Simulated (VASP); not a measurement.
# ZrOs (R-3m) in VASP: notebook

Runs on ZrOs. Level: LDA. Tasks: single point.

All numbers are computed with VASP 6.6.1; they aren't measurements. Logs are shortened: lines on timing, memory, paths and dates and some standing lists are left out, and cuts for length are marked.

## (1) The cell of the first run

It takes space group R-3m (No. 166, trigonal). The conventional cell has a = 4.638 Å, b = 4.638 Å, c = 5.595 Å, α = 90.00°, β = 90.00°, γ = 120.00°. Within 3.7 Å of Zr (site symmetry -3m) lie 8 Os at 2.80 to 2.84 Å and 6 Zr at 3.26 Å. Os (site symmetry -3m) has 8 Zr at 2.80 to 2.84 Å and 6 Os at 3.26 Å within 3.7 Å.

## (2) Single point, LDA (equal xy, yz and zx shear strains of -1 %)

INCAR

```
  PREC = Accurate
  ENCUT = 520
  EDIFF = 1E-6
  ISMEAR = -1
  SIGMA = 0.03
  LREAL = F
  LASPH = T
  NELM = 80
  ALGO = Normal
  ISIF = 2
  LWAVE = F
  LCHARG = F
  NBANDS = 17
```

KPOINTS

```
Automatic mesh
0
Gamma
  13 13 13
```

POSCAR

```
ZrOs
1.0
    3.2630000000     -0.0163150000     -0.0163150000
   -0.0163150000      3.2630000000     -0.0163150000
   -0.0163150000     -0.0163150000      3.2630000000
Zr Os
1 1
Direct
    0.5000000000      0.5000000000      0.5000000000
    0.0000000000      0.0000000000      0.0000000000
```

Potentials or basis: VASP PAW LDA potentials, release 64 (Zr_sv, Os).

The run is started by

```console
$ cat potpaw_LDA.64/Zr_sv/POTCAR potpaw_LDA.64/Os/POTCAR > POTCAR
$ mpirun -np 1 vasp_std > vasp.out
```

OUTCAR:

```text
PREC = Accurate
   ENCUT = 520
   EDIFF = 1E-6
   ISMEAR = -1
   LREAL = F
   LASPH = T
   NELM = 80
   ISIF = 2

 ion  position               nearest neighbor table
   1  0.500  0.500  0.500-   2 2.80   2 2.80   2 2.84   2 2.84   2 2.84   2 2.84   2 2.84   2 2.84

   2  0.000  0.000  0.000-   1 2.80   1 2.80   1 2.84   1 2.84   1 2.84   1 2.84   1 2.84   1 2.84

  LATTYP: Found a trigonal (rhomboedric) cell.
 ALAT       =     3.2630815740
 COS(alpha) =    -0.0099745013

  Lattice vectors:

 A1 = (   3.2630000000,  -0.0163150000,  -0.0163150000)
 A2 = (  -0.0163150000,   3.2630000000,  -0.0163150000)
 A3 = (  -0.0163150000,  -0.0163150000,   3.2630000000)

Analysis of symmetry for initial positions (statically):
=====================================================================
 Subroutine PRICEL returns:
 Original cell was already a primitive cell.

 Routine SETGRP: Setting up the symmetry group for a
 trigonal (rhombohedral) supercell.

 Subroutine GETGRP returns: Found 12 space group operations
 (whereof 12 operations were pure point group operations)
 out of a pool of 12 trial point group operations.

The static configuration has the point symmetry D_3d.

Analysis of symmetry for dynamics (positions and initial velocities):
=====================================================================
 Subroutine PRICEL returns:
 Original cell was already a primitive cell.

 Routine SETGRP: Setting up the symmetry group for a
 trigonal (rhombohedral) supercell.

 Subroutine GETGRP returns: Found 12 space group operations
 (whereof 12 operations were pure point group operations)
 out of a pool of 12 trial point group operations.

The dynamic configuration has the point symmetry D_3d.

 Subroutine INISYM returns: Found 12 space group operations
 (whereof 12 operations are pure point group operations),
 and found     1 'primitive' translations

----------------------------------------------------------------------------------------

                                     Primitive cell

  volume of cell :      34.7391

  direct lattice vectors                    reciprocal lattice vectors
     3.263000000 -0.016315000 -0.016315000     0.306481843  0.001540110  0.001540110
    -0.016315000  3.263000000 -0.016315000     0.001540110  0.306481843  0.001540110
    -0.016315000 -0.016315000  3.263000000     0.001540110  0.001540110  0.306481843

  length of vectors
     3.263081574  3.263081574  3.263081574     0.306489582  0.306489582  0.306489582

  position of ions in fractional coordinates (direct lattice)
     0.500000000  0.500000000  0.500000000
     0.000000000  0.000000000  0.000000000

  ion indices of the primitive-cell ions
   primitive index   ion index
                 1           1
                 2           2

----------------------------------------------------------------------------------------

 KPOINTS: Automatic mesh

Automatic generation of k-mesh.
 Grid dimensions read from file:
 generate k-points for:   13   13   13

 Generating k-lattice:

  Cartesian coordinates                     Fractional coordinates (reciprocal lattice)
     0.023575526  0.000118470  0.000118470     0.076923077 -0.000000000  0.000000000
     0.000118470  0.023575526  0.000118470    -0.000000000  0.076923077  0.000000000
     0.000118470  0.000118470  0.023575526     0.000000000  0.000000000  0.076923077

  Length of vectors
     0.023576122  0.023576122  0.023576122

  Shift w.r.t. Gamma in fractional coordinates (k-lattice)
     0.000000000  0.000000000  0.000000000

 Subroutine IBZKPT returns following result:
 ===========================================

 Found    231 irreducible k-points:

 Following reciprocal coordinates:
            Coordinates               Weight
  0.000000  0.000000  0.000000      1.000000
  0.076923  0.000000  0.000000      6.000000
  0.153846 -0.000000 -0.000000      6.000000
  0.230769 -0.000000  0.000000      6.000000
  0.307692 -0.000000 -0.000000      6.000000
  0.384615  0.000000  0.000000      6.000000
[... 16 lines left out ...]
  0.384615  0.153846 -0.000000     12.000000
  0.461538  0.153846  0.000000     12.000000
 [... further k-points ...]
   k-points           NKPTS =    231   k-points in BZ     NKDIM =    231   number of bands    NBANDS=     17
   number of dos      NEDOS =    301   number of ions     NIONS =      2
   total plane-waves  NPLWV =  13824
   dimension x,y,z NGX =    24 NGY =   24 NGZ =   24
   dimension x,y,z NGXF=    48 NGYF=   48 NGZF=   48
   ions per type =               1   1
   NGX,Y,Z   is equivalent  to a cutoff of  12.23, 12.23, 12.23 a.u.
   NGXF,Y,Z  is equivalent  to a cutoff of  24.45, 24.45, 24.45 a.u.
 SYSTEM =  unknown system
   PREC   = accura    normal or accurate (medium, high low for compatibility)
   ISTART =      0    job   : 0-new  1-cont  2-samecut
   ICHARG =      2    charge: 1-file 2-atom 10-const
   ISPIN  =      1    spin polarized calculation?
   LNONCOLLINEAR =      F non collinear calculations
   LSORBIT =      F    spin-orbit coupling
   LASPH  =      T    aspherical Exc in radial PAW
   ENCUT  =  520.0 eV  38.22 Ry    6.18 a.u.   6.07  6.07  6.07*2*pi/ulx,y,z
   NELM   =     80;   NELMIN=  2; NELMDL= -5     # of ELM steps
   EDIFF  = 0.1E-05   stopping-criterion for ELM
   LREAL  =      F    real-space projection
   EDIFFG = 0.1E-04   stopping-criterion for IOM
   NSW    =      0    number of steps for IOM
   IBRION =     -1    ionic relax: 0-MD 1-quasi-New 2-CG
   NFREE  =      0    steps in history (QN), initial steepest desc. (CG)
   ISIF   =      2    stress and relaxation
   ISYM   =      2    0-nonsym 1-usesym 2-fastsym
   POTIM  = 0.5000    time-step for ionic-motion
   TEBEG  =    0.0;   TEEND  =   0.0 temperature during run
   PSTRESS=    0.0 pullay stress
   NELECT =      20.0000    total number of electrons
   NUPDOWN=      -1.0000    fix difference up-down
   EMIN   =  10.00;   EMAX   =-10.00  energy-range for DOS
   EFERMI =   0.00;   METHOD = LEGACY
   ISMEAR =    -1;   SIGMA  =   0.03  broadening in eV -4-tet -1-fermi 0-gaus
   EFERMI_NEDOS =   21; number of points for ismear=-14 and -15
   IALGO  =     38    algorithm
   IMIX   =      4    mixing-type and parameters
     AMIX     =   0.40;   BMIX     =  1.00
     AMIX_MAG =   1.60;   BMIX_MAG =  1.00
  volume/ion in A,a.u.               =      17.37       117.22
  Fermi-wavevector in a.u.,A,eV,Ry     =   1.361900  2.573618 25.235711  1.854772
  Thomas-Fermi vector in A             =   2.488436
   LORBIT       =      0    0 simple, 1 ext, 2 COOP (PROOUT), +10 PAW based schemes
   GGA     = CA    functional components
   LHFCALC =     F    Hartree Fock is set to
   AEXX    =    0.0000 exact exchange contribution
   IVDW    =     0    specifies the selected vdW correction
   LEPSILON=     F    determine dielectric tensor
   LRPA    =     F    only Hartree local field effects (RPA)
 non-spin polarized calculation
  energy-cutoff  :      520.00
  volume of cell :       34.74
 maximum number of plane-waves:       955
   NGX = 13   NGY = 13   NGZ = 13

 number of electron      20.0000000 magnetization

 Free energy of the ion-electron system (eV)
  ---------------------------------------------------
  ext. energy  EPLUGINS =         0.00000000
  ---------------------------------------------------
  free energy    TOTEN  =       -23.04345889 eV

  energy without entropy =      -23.04119572  energy(sigma->0) =      -23.04232730

 E-fermi :   9.7009     XC(G=0): -12.8299

 val. band max:        9.6847136612   @ k =  -0.3846  -0.4615   0.0769
 cond. band min:       9.7135684643   @ k =   0.4615   0.4615   0.1538
 fundamental gap:      0.0288548031
 Fermi energy:         9.7008585906

 k-point     1 :       0.0000    0.0000    0.0000
  band No.  band energies     occupation
      1     -38.8034      2.00000
      2     -16.8180      2.00000
      3     -16.8064      2.00000
      4     -16.8064      2.00000
      5       1.7641      2.00000
      6       4.4955      2.00000
[... 9 lines left out ...]
     16      17.7595      0.00000
     17      17.7598      0.00000

 k-point     2 :       0.0769    0.0000    0.0000
  band No.  band energies     occupation
      1     -38.8007      2.00000
      2     -16.8429      2.00000
      3     -16.8121      2.00000
      4     -16.8051      2.00000
      5       1.8946      2.00000
      6       4.5558      2.00000
[... 9 lines left out ...]
     16      17.3975      0.00000
     17      18.4179      0.00000

 k-point     3 :       0.1538   -0.0000   -0.0000
  band No.  band energies     occupation
      1     -38.7932      2.00000
      2     -16.9290      2.00000
      3     -16.8100      2.00000
      4     -16.8017      2.00000
      5       2.2741      2.00000
      6       4.7340      2.00000
[... 9 lines left out ...]
     16      16.4434      0.00000
     17      19.7846      0.00000

 k-point     4 :       0.2308   -0.0000    0.0000
  band No.  band energies     occupation
      1     -38.7826      2.00000
      2     -17.0489      2.00000
      3     -16.8062      2.00000
      4     -16.7968      2.00000
      5       2.8667      2.00000
      6       5.0212      2.00000
[... 9 lines left out ...]
     16      15.4524      0.00000
     17      21.3985      0.00000

 k-point     5 :       0.3077   -0.0000   -0.0000
  band No.  band energies     occupation
      1     -38.7713      2.00000
      2     -17.1735      2.00000
      3     -16.8019      2.00000
      4     -16.7916      2.00000
      5       3.6090      2.00000
      6       5.3961      2.00000
[... 9 lines left out ...]
     16      14.9320      0.00000
     17      23.1574      0.00000

 k-point     6 :       0.3846    0.0000    0.0000
  band No.  band energies     occupation
      1     -38.7620      2.00000
      2     -17.2747      2.00000
      3     -16.7985      2.00000
      4     -16.7872      2.00000
      5       4.3893      2.00000
      6       5.8080      2.00000
[... 9 lines left out ...]
     16      15.0253      0.00000
     17      24.2239      0.00000

 k-point     7 :       0.4615   -0.0000   -0.0000
  band No.  band energies     occupation
      1     -38.7567      2.00000
      2     -17.3311      2.00000
      3     -16.7965      2.00000
      4     -16.7848      2.00000
      5       4.9800      2.00000
      6       6.1262      2.00000
[... 9 lines left out ...]
     16      15.2820      0.00000
     17      23.2952      0.00000

 k-point     8 :       0.0769    0.0769   -0.0000
  band No.  band energies     occupation
      1     -38.7980      2.00000
      2     -16.8508      2.00000
      3     -16.8315      2.00000
      4     -16.8072      2.00000
      5       2.0246      2.00000
      6       4.6387      2.00000
[... 9 lines left out ...]
     16      17.7054      0.00000
     17      18.3069      0.00000
[... 203 lines left out ...]
      1     -38.7981      2.00000
      2     -16.8417      2.00000
      3     -16.8395      2.00000
      4     -16.8068      2.00000
      5       2.0187      2.00000
      6       4.6310      2.00000
[... 9 lines left out ...]
     16      17.7925      0.00000
     17      18.3319      0.00000

 k-point    20 :       0.1538    0.1538   -0.0000
  band No.  band energies     occupation
      1     -38.7834      2.00000
      2     -16.9408      2.00000
      3     -16.9003      2.00000
      4     -16.8001      2.00000
      5       2.7360      2.00000
      6       5.0101      2.00000
[... 9 lines left out ...]
     16      17.4735      0.00000
     17      18.8831      0.00000

 k-point    21 :       0.2308    0.1538   -0.0000
  band No.  band energies     occupation
      1     -38.7734      2.00000
      2     -17.0399      2.00000
      3     -16.9071      2.00000
      4     -16.7940      2.00000
      5       3.2499      2.00000
      6       5.2504      2.00000
[... 9 lines left out ...]
     16      16.6550      0.00000
     17      19.8180      0.00000

 k-point    22 :       0.3077    0.1538   -0.0000
  band No.  band energies     occupation
      1     -38.7627      2.00000
      2     -17.1572      2.00000
      3     -16.8993      2.00000
      4     -16.7873      2.00000
      5       3.8628      2.00000
      6       5.5245      2.00000
[... 9 lines left out ...]
     16      15.7361      0.00000
     17      21.0489      0.00000

 k-point    23 :       0.3846    0.1538   -0.0000
  band No.  band energies     occupation
      1     -38.7539      2.00000
      2     -17.2532      2.00000
      3     -16.8917      2.00000
      4     -16.7816      2.00000
      5       4.4629      2.00000
      6       5.7691      2.00000
[... 9 lines left out ...]
     16      15.3247      0.00000
     17      22.0210      0.00000

 k-point    24 :       0.4615    0.1538    0.0000
  band No.  band energies     occupation
      1     -38.7490      2.00000
      2     -17.3065      2.00000
      3     -16.8871      2.00000
      4     -16.7783      2.00000
      5       4.8829      2.00000
      6       5.8725      2.00000
[... 9 lines left out ...]
     16      15.3212      0.00000
     17      22.4176      0.00000

 [... further k-points ...]
[... 5 lines left out ...]
  --------------------------------------------------------------------------------------
  -------------------------------------------------------------------------------------
  Total       -1.5419703     -1.5419703     -1.5419703      0.1830686      0.1830686      0.1830686
  in kB      -71.1161183    -71.1161183    -71.1161183      8.4431794      8.4431794      8.4431794
  external PRESSURE =     -71.1161183 kB  Pullay stress =       0.0000000 kB

 VOLUME and BASIS-vectors are now :
 -----------------------------------------------------------------------------
  energy-cutoff  :      520.00
  volume of cell :       34.74
      direct lattice vectors                 reciprocal lattice vectors
     3.263000000 -0.016315000 -0.016315000     0.306481843  0.001540110  0.001540110
    -0.016315000  3.263000000 -0.016315000     0.001540110  0.306481843  0.001540110
    -0.016315000 -0.016315000  3.263000000     0.001540110  0.001540110  0.306481843

 POSITION                                       TOTAL-FORCE (eV/Angst)
 -----------------------------------------------------------------------------------
      1.61518      1.61518      1.61518        -0.000000      0.000000     -0.000000
      0.00000      0.00000      0.00000         0.000000     -0.000000      0.000000
 -----------------------------------------------------------------------------------
    total drift:                                0.000000     -0.000000     -0.000000

  FREE ENERGIE OF THE ION-ELECTRON SYSTEM (eV)
  ---------------------------------------------------
  free  energy   TOTEN  =       -23.0434588875 eV

  energy  without entropy=      -23.0411957187  energy(sigma->0) =      -23.04232730
```

It took 33 s on 1 thread of Intel Xeon 8481C, shared host; peak memory 0.25 GiB.

Results:

```yaml
Free_energy: -23.0435 eV
Pressure: -7.1 GPa
Band_gap_on_the_k_mesh: zero (bands 10 and 11 overlap by 1.03 eV)
```

Stress tensor (GPa, compression positive):
```
-7.11  0.84  0.84
 0.84 -7.11  0.84
 0.84  0.84 -7.11
```

Caveat: the cell differs from its parent crystal (equal xy, yz and zx shear strains of -1 %); the cell stands under tension; spin-orbit coupling is left out, which moves the levels of the heavy elements.

## (3) Single point, LDA (equal xy, yz and zx shear strains of +1 %)

INCAR

```
PREC = Accurate ; ENCUT = 520
EDIFF = 1E-6 ; ISMEAR = -1
SIGMA = 0.03 ; LREAL = F
LASPH = T ; NELM = 80
ALGO = Normal ; ISIF = 2
LWAVE = F ; LCHARG = T
GGA = CA ; LELF = T
LVHAR = T ; NBANDS = 17
```

KPOINTS is that of step 2.

POSCAR

```
ZrOs
1.0
    3.2630000000      0.0163150000      0.0163150000
    0.0163150000      3.2630000000      0.0163150000
    0.0163150000      0.0163150000      3.2630000000
Zr Os
1 1
Direct
    0.5000000000      0.5000000000      0.5000000000
    0.0000000000      0.0000000000      0.0000000000
```

Potentials or basis: VASP PAW LDA potentials, release 64 (Zr_sv, Os).

The run is started by

```console
$ cat potpaw_LDA.64/Zr_sv/POTCAR potpaw_LDA.64/Os/POTCAR > POTCAR
$ mpirun -np 1 vasp_std > vasp.out
```

Wall time 39 s (1 thread of Intel Xeon 8481C, shared host); peak memory 0.25 GiB.

The run converged. Its results:

- Free energy: -23.0436 eV
- Pressure: -7.1 GPa
- Band gap on the k mesh: zero (bands 10 and 11 overlap by 1.03 eV)

Stress tensor (GPa, compression positive):
```
-7.12 -0.80 -0.80
-0.80 -7.12 -0.80
-0.80 -0.80 -7.12
```

Levels at points of the mesh, in eV from the Fermi level:
```csv
k point,band 8,band 9,band 10,band 11,band 12,band 13
"(0.00, 0.00, 0.00)",-1.68,-1.68,-1.49,2.08,2.08,5.01
```

Caveat: the cell differs from its parent crystal (equal xy, yz and zx shear strains of +1 %); the cell stands under tension; spin-orbit coupling is left out, which moves the levels of the heavy elements.

[end of part 1 of 2]

The gap in the log of VASP goes by the Fermi energy; the results here count the filled bands.